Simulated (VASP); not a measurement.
# LiF (Fm-3m) in VASP: further runs, part 2 of 2

VASP 6.6.1.

## (3) Vibrations by perturbation theory, PBE

The input, INCAR:

```
SYSTEM = LiF
  PREC = Accurate
  ENCUT = 520
  EDIFF = 1E-8
  ISMEAR = 0
  SIGMA = 0.01
  LREAL = .FALSE.
  LASPH = .TRUE.
  NELM = 60
  ALGO = Normal
  ISIF = 2
  LWAVE = .FALSE.
  LCHARG = .FALSE.
  GGA = PE
  NBANDS = 12
  IBRION = 8
  NSW = 1
  LEPSILON = .TRUE.
```

The input, KPOINTS:

```
Automatic mesh
0
G
  12 12 12
  0 0 0
```

The input, POSCAR:

```
LiF
1.0
    0.0000000000      2.0340099532      2.0340099532
    2.0340099532      0.0000000000      2.0340099532
    2.0340099532      2.0340099532      0.0000000000
Li F
1 1
Direct
    0.0000000000      0.0000000000      0.0000000000
    0.5000000000      0.5000000000      0.5000000000
```

Potentials or basis: VASP PAW PBE potentials, release 64 (Li_sv, F).

Run with:

```
> cat potpaw_PBE.64/Li_sv/POTCAR potpaw_PBE.64/F/POTCAR > POTCAR
> mpirun -np 1 vasp_std > vasp.out
```

OUTCAR:

```text
SYSTEM = LiF
   PREC = Accurate
   ENCUT = 520
   EDIFF = 1E-8
   ISMEAR = 0
   LREAL = .FALSE.
   LASPH = .TRUE.
   NELM = 60
   ISIF = 2
   GGA = PE
   IBRION = 8
   NSW = 1
   LEPSILON = .TRUE.

 ion  position               nearest neighbor table
   1  0.000  0.000  0.000-   2 2.03   2 2.03   2 2.03   2 2.03   2 2.03   2 2.03
   2  0.500  0.500  0.500-   1 2.03   1 2.03   1 2.03   1 2.03   1 2.03   1 2.03

[... 693 lines left out ...]
      2.034010  2.034010  2.034010     0.360158    0.369410    0.000000
[... 21 lines left out ...]
   6 f/i=    0.030917 THz     0.194256 2PiTHz    1.031275 cm-1     0.127862 meV
             X         Y         Z           dx          dy          dz
      0.000000  0.000000  0.000000     0.496477    0.129858    0.053148
      2.034010  2.034010  2.034010     0.824346    0.215614    0.088246

--------------------------------------------------------------------------------------------------------

 MACROSCOPIC STATIC DIELECTRIC TENSOR IONIC CONTRIBUTION
 ------------------------------------------------------
           8.584150    -0.000000     0.000000
          -0.000000     8.584150     0.000000
           0.000000     0.000000     8.584150
 ------------------------------------------------------

 ELASTIC MODULI CONTR FROM IONIC RELAXATION (kBar)
 Direction    XX          YY          ZZ          XY          YZ          ZX
 --------------------------------------------------------------------------------
 XX           0.0000      0.0000      0.0000      0.0000      0.0000      0.0000
 YY           0.0000      0.0000      0.0000      0.0000      0.0000      0.0000
 ZZ           0.0000      0.0000      0.0000      0.0000      0.0000      0.0000
 XY           0.0000      0.0000      0.0000      0.0000      0.0000      0.0000
 YZ           0.0000      0.0000      0.0000      0.0000      0.0000      0.0000
 ZX           0.0000      0.0000      0.0000      0.0000      0.0000      0.0000
 --------------------------------------------------------------------------------

 PIEZOELECTRIC TENSOR IONIC CONTR  for field in x, y, z        (C/m^2)
          XX          YY          ZZ          XY          YZ          ZX
  --------------------------------------------------------------------------------
  x     0.00000     0.00000     0.00000     0.00000     0.00000     0.00000
  y     0.00000     0.00000     0.00000     0.00000     0.00000     0.00000
  z     0.00000     0.00000     0.00000     0.00000     0.00000     0.00000
```

stdout:

```text
POSCAR found type information on POSCAR LiF
 POSCAR found :  2 types and       2 ions
 scaLAPACK will be used
 LDA part: xc-table for (Slater+PW92), standard interpolation
 POSCAR, INCAR and KPOINTS ok, starting setup
 FFT: planning ... GRIDC
 FFT: planning ... GRID_SOFT
 FFT: planning ... GRID
 WAVECAR not read
 entering main loop
[... 23 lines left out ...]
  Direction:   3
 dielectric tensor                  component  3 :    -0.000     0.078     2.048
 Linear response DOF=           2
 Linear response progress:
 first order change of Fermi-energy   0.53976E-05
 force on displaced ion       1 direction 1 :  -1.402   0.000   0.000
 Born effective charge ion    1 direction 1 :   1.053   0.000   0.000
 Linear response progress:
 first order change of Fermi-energy  -0.12617E-03
 force on displaced ion       2 direction 1 :  -1.378   0.000   0.000
 Born effective charge ion    2 direction 1 :  -1.054   0.000   0.000
 Born effective charges drift removed
 Linear response finished
```

Wall time 4.3 min (1 thread of Intel Xeon Platinum 8259CL at 2.50GHz (Skylake/Cascade Lake), shared host); peak memory 0.2 GiB.

What came out:

```yaml
Electronic_dielectric_tensor_diagonal: 2.05
Born_charges_mean_of_the_diagonal: Li +1.05; F -1.05 e
Highest_phonon_frequency_at_Γ_LO-TO_splitting_left_out: 272 cm⁻¹
```

Phonon frequencies in cm⁻¹ (negative: imaginary):
```csv
q point,frequencies
"(0.000, 0.000, 0.000)",-1 -1 -1 272 272 272
```

Electronic dielectric tensor:
```
2.05 0.00 0.00
0.00 2.05 0.00
0.00 0.00 2.05
```

Born effective charge tensors (e):
atom 1, Li
```
1.05 0.00 0.00
0.00 1.05 0.00
0.00 0.00 1.05
```
atom 2, F
```
-1.05  0.00  0.00
 0.00 -1.05  0.00
 0.00  0.00 -1.05
```

Caveat: the cutoff is under 1.25 times the usual one of these potentials, so pressure, stress and relaxed cells hold a basis-set (Pulay) error.

## (4) Elastic constants, PBE

The input, INCAR:

```
  PREC = Accurate
  ENCUT = 600
  EDIFF = 1E-8
  ISMEAR = 0
  SIGMA = 0.01
  LREAL = False
  LASPH = True
  NELM = 100
  ALGO = Normal
  ISIF = 3
  LWAVE = False
  LCHARG = False
  GGA = PE
  IBRION = 6
  NFREE = 2
  POTIM = 0.015
  NSW = 1
```

The input, KPOINTS:

```
Automatic mesh
0
Gamma
  12 12 12
```

POSCAR is that of step 3.

Run with:

```
> cat potpaw_PBE.64/Li_sv/POTCAR potpaw_PBE.64/F/POTCAR > POTCAR
> mpirun -np 1 vasp_std > vasp.out
```

It took 6.1 min on 1 thread of Intel Xeon Platinum 8259CL at 2.50GHz (Skylake/Cascade Lake), shared host; peak memory 0.28 GiB.

The run converged. Its results:

- Elastic constants C11, C12, C44: 106, 43, 59 GPa
- Voigt bulk modulus: 64 GPa
- Highest phonon frequency at Γ, LO-TO splitting left out: 272 cm⁻¹

Phonon frequencies in cm⁻¹ (negative: imaginary):
```tsv
q point	frequencies
(0.000, 0.000, 0.000)	-1 -1 -1 272 272 272
```

Elastic tensor in Voigt notation (GPa, in the Cartesian axes of the cell as first typed):
```
106  43  43   0   0   0
 43 106  43   0   0   0
 43  43 106   0   0   0
  0   0   0  59   0   0
  0   0   0   0  59   0
  0   0   0   0   0  59
```

Clamped-ion elastic tensor (GPa):
```
106  43  43   0   0   0
 43 106  43   0   0   0
 43  43 106   0   0   0
  0   0   0  59   0   0
  0   0   0   0  59   0
  0   0   0   0   0  59
```

Note on the elastic constants: the cell is under a tension of 0.75 GPa (a pressure of −0.75 GPa), the mean of the first three numbers on OUTCAR's first "in kB" line. VASP's IBRION = 6 tables leave the pressure out of the nine constants of the upper-left block (C11, C12, …, C33). This is a convention, and it matters only for a stressed cell: the moduli and the test of stability need the slopes of stress against strain, which include it. So 0.75 GPa was taken from those nine, and the others, such as C44, are unchanged. That makes C11 106 GPa in place of 107, and the Voigt bulk modulus 64 GPa in place of 65.

Caveat: the cutoff is under 1.25 times the usual one of these potentials, so pressure, stress and relaxed cells hold a basis-set (Pulay) error.
